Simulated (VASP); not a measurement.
In6As:

```xyz
7
Lattice="3.1149 1.7984 5.6650 -3.1149 1.7984 5.6650 0.0000 -3.5968 5.6650" Properties=species:S:1:pos:R:3 pbc="T T T"
In    0.8932   -1.9918    6.9648
In   -2.1716    0.2224    6.9648
In   -1.2784   -1.7695   10.0302
In    2.1716   -0.2224   10.0302
In   -0.8932    1.9918   10.0302
In    1.2784    1.7695    6.9648
As    0.0000    0.0000    0.0000
```

The cell was generated, and may not be a known phase.

- Program: VASP 6.6.1
- Task: relaxation of cell and atoms
- Functional: PBE
- Potentials or basis: VASP PAW PBE potentials, release 64 (In_d, As_d)
- Cutoff: 510 eV
- k mesh: 3 × 3 × 3
- Occupations: gaussian, width 0.2 eV
- Spin: no spin polarisation

At the start: pressure 24.6 GPa; volume 27.20 Å³/atom.

Q: How do energy, volume and symmetry change on relaxing?

A: Over 20 steps the energy falls by 1394.4 meV/atom and the volume is 27.59 Å³/atom (+1.4 %); space group R-3 (No. 148, to 0.1 Å) before and after.

Step by step:
| step | energy change (eV) | largest force (eV/Å) | pressure (GPa) | volume (Å³) |
| --- | --- | --- | --- | --- |
| 1 | 0.0000 | 7.6423 | 24.59 | 190.41 |
| 2 | -6.5301 | 0.3571 | -4.47 | 330.18 |
| 3 | -7.9599 | 0.6585 | -1.79 | 264.16 |
| 4 | -7.9606 | 0.7065 | -1.63 | 262.52 |
| 5 | -7.9585 | 0.7553 | -1.47 | 260.93 |
| 6 | -8.2125 | 0.7802 | -1.32 | 249.77 |
| 7 | -8.8770 | 0.8529 | -0.24 | 218.20 |
| 8 | -8.7769 | 0.8199 | 9.38 | 163.27 |
| 9 | -9.1350 | 0.9162 | 2.15 | 194.31 |
| 10 | -9.1491 | 0.8992 | 3.98 | 182.94 |
| 11 | -9.2941 | 0.7128 | 3.56 | 181.85 |
| 12 | -9.4949 | 0.4530 | 2.99 | 178.60 |
| 13 | -9.5909 | 0.3743 | 1.58 | 184.09 |
| 14 | -9.6481 | 0.2561 | -0.61 | 195.57 |
| 15 | -9.6498 | 0.2697 | -0.34 | 193.94 |
| 16 | -9.6635 | 0.2529 | -0.30 | 193.50 |
| 17 | -9.6983 | 0.2041 | -0.12 | 192.19 |
| 18 | -9.7327 | 0.1607 | 0.38 | 189.60 |
| 19 | -9.7514 | 0.1132 | 0.06 | 191.08 |
| 20 | -9.7607 | 0.0734 | -0.32 | 193.14 |

Final structure:
```
CELL_PARAMETERS angstrom
3.09823 1.78876 5.80839
-3.09823 1.78876 5.80839
0.00000 -3.57753 5.80839
ATOMIC_POSITIONS crystal
In 0.48239 0.08274 0.69172
In 0.08274 0.69172 0.48239
In 0.30828 0.51761 0.91726
In 0.91726 0.30828 0.51761
In 0.51761 0.91726 0.30828
In 0.69172 0.48239 0.08274
As 0.00000 0.00000 0.00000
```

Caveat: the k points lie up to 0.41 Å⁻¹ apart in the final cell, too coarse for converged energies and pressures of a metal; the relaxation stopped at a loose force limit of 0.08 eV/Å, so its end isn't a converged minimum.

The PBE cell relaxation behind this (7 atoms in its input) took 17 min of wall time on one MPI rank of Intel Xeon 6975P-C (Granite Rapids). The command was `mpirun -np 1 vasp_std > vasp.out`. The host was shared with other jobs.
